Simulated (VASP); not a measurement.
**NaSi2P3: relaxation of cell and atoms with PBE**

The system is NaSi2P3.

```
CELL_PARAMETERS angstrom
5.74070 0.00000 0.00000
-2.87035 4.97159 0.00000
0.00000 0.00000 3.70540
ATOMIC_POSITIONS crystal
Na 0.00000 0.00000 0.00000
Si 0.33333 0.66667 0.00000
Si 0.66667 0.33333 0.00000
P 0.50000 0.00000 0.50000
P 0.50000 0.50000 0.50000
P 0.00000 0.50000 0.50000
```

The cell was generated, and may not be a known phase.

| Item | Value |
| --- | --- |
| Program | VASP 6.6.1 |
| Task | relaxation of cell and atoms |
| Functional | PBE |
| Potentials or basis | VASP PAW PBE potentials, release 64 (Na_pv, Si, P) |
| Cutoff | 500 eV |
| k mesh | 3 × 3 × 4 |
| Occupations | gaussian, width 0.2 eV |
| Spin | no spin polarisation |
| Dipole correction | no |
| Further INCAR settings | ALGO = Normal; EDIFF = 1e-07; IBRION = 2; EDIFFG = -0.08; NSW = 36; ISIF = 3 |

* Relaxed volume: 18.60 Å³/atom
* Relaxed cell: a = 6.315 Å, b = 6.315 Å, c = 3.231 Å, α = 90.00°, β = 90.00°, γ = 120.00°
* Space group after relaxing (to 0.1 Å): P6/mmm (No. 191)
* Energy gained by relaxing: 100.6 meV/atom
* Ionic steps: 7
* Pressure after relaxing: -0.2 GPa
* Band gap on the k mesh: zero (bands 15 and 16 overlap by 0.85 eV)

Stress tensor (GPa, compression positive):
```
-0.41  0.00  0.00
 0.00 -0.41  0.00
 0.00  0.00  0.23
```

Step by step:
```csv
step,energy change (eV),largest force (eV/Å),pressure (GPa),volume (Å³)
1,0.0000,0.0000,2.15,105.75
2,-0.4238,0.0000,0.32,109.20
3,-0.5185,0.0000,0.01,110.82
4,-0.5630,0.0000,-1.01,113.75
5,-0.5793,0.0000,-1.78,114.70
6,-0.5980,0.0000,0.74,110.26
7,-0.6038,0.0000,-0.19,111.58
```

Final structure:
```yaml
crystal:
  lattice:
    - [6.31512, 0.00000, 0.00000]
    - [-3.15756, 5.46906, 0.00000]
    - [0.00000, 0.00000, 3.23055]
  atoms:
    - { symbol: Na, position: [0.00000, 0.00000, 0.00000] }
    - { symbol: Si, position: [0.33333, 0.66667, 0.00000] }
    - { symbol: Si, position: [0.66667, 0.33333, 0.00000] }
    - { symbol: P, position: [0.50000, 0.00000, 0.50000] }
    - { symbol: P, position: [0.50000, 0.50000, 0.50000] }
    - { symbol: P, position: [0.00000, 0.50000, 0.50000] }
```

Levels at points of the mesh, in eV from the Fermi level:
```
           k point  band 12  band 13  band 14  band 15  band 16  band 17  band 18  band 19
(0.00, 0.00, 0.00)    -0.61    -0.61     0.60     0.60     0.68     0.76     1.58     3.07
(0.00, 0.00, 0.50)    -3.09    -3.09    -0.65    -0.65     1.10     1.10     1.41     1.68
```

Run time: 2.4 min on 1 thread of Intel Xeon 8481C (shared host), peak memory 0.21 GiB.

Caveat: the k points lie up to 0.49 Å⁻¹ apart in the final cell, too coarse for converged energies and pressures of a metal.
